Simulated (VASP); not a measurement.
Write the native input for VASP 6.6.1 that does the following.

* Task: single point
* Functional: PBE
* Potentials or basis: VASP PAW PBE potentials, release 64 (Ga_d, As)
* Cutoff: 500 eV
* k mesh: 2 × 2 × 2
* Occupations: gaussian, width 0.05 eV
* Spin: no spin polarisation
* Dipole correction: no
* Further INCAR settings: ALGO = Normal; EDIFF = 1e-06; NBANDS = 86

The structure of GaAs lies in POSCAR:

```
GaAs
1.0
    0.0000000000      5.6537000000      5.6537000000
    5.6537000000      0.0000000000      5.6537000000
    5.6537000000      5.6537000000      0.0000000000
Ga As
8 8
Direct
    0.0000000000      0.0000000000      0.0000000000
    0.0000000000      0.0000000000      0.5000000000
    0.0000000000      0.5000000000      0.0000000000
    0.0000000000      0.5000000000      0.5000000000
    0.5000000000      0.0000000000      0.0000000000
    0.5000000000      0.0000000000      0.5000000000
    0.5000000000      0.5000000000      0.0000000000
    0.5000000000      0.5000000000      0.5000000000
    0.1250000000      0.1250000000      0.1250000000
    0.1250000000      0.1250000000      0.6250000000
    0.1250000000      0.6250000000      0.1250000000
    0.1250000000      0.6250000000      0.6250000000
    0.6250000000      0.1250000000      0.1250000000
    0.6250000000      0.1250000000      0.6250000000
    0.6250000000      0.6250000000      0.1250000000
    0.6250000000      0.6250000000      0.6250000000
```

One way to write it, as run:

INCAR

```
SYSTEM = GaAs
PREC = Accurate
ENCUT = 500
EDIFF = 1E-6
ISMEAR = 0
SIGMA = 0.05
LREAL = .FALSE.
LASPH = .TRUE.
NELM = 120
ALGO = Normal
ISIF = 2
LWAVE = .FALSE.
LCHARG = .FALSE.
GGA = PE
NBANDS = 86
GGA_COMPAT = .FALSE.
```

KPOINTS

```
Automatic mesh
0
G
  2 2 2
  0 0 0
```

Potentials or basis: VASP PAW PBE potentials, release 64 (Ga_d, As).

Command:

```sh
$ cat potpaw_PBE.64/Ga_d/POTCAR potpaw_PBE.64/As/POTCAR > POTCAR
$ mpirun -np 1 vasp_std > vasp.out
```

It gave:

| Item | Value |
| --- | --- |
| Pressure | 3.7 GPa |
| Band gap on the k mesh | 0.51 eV |

Caveat: the k points lie up to 0.48 Å⁻¹ apart; semilocal functionals underestimate gaps, and a narrow one can read as zero.

It took 5 min on 1 thread of Intel Xeon 8259CL, with other jobs on the host, peak memory 0.5 GiB.
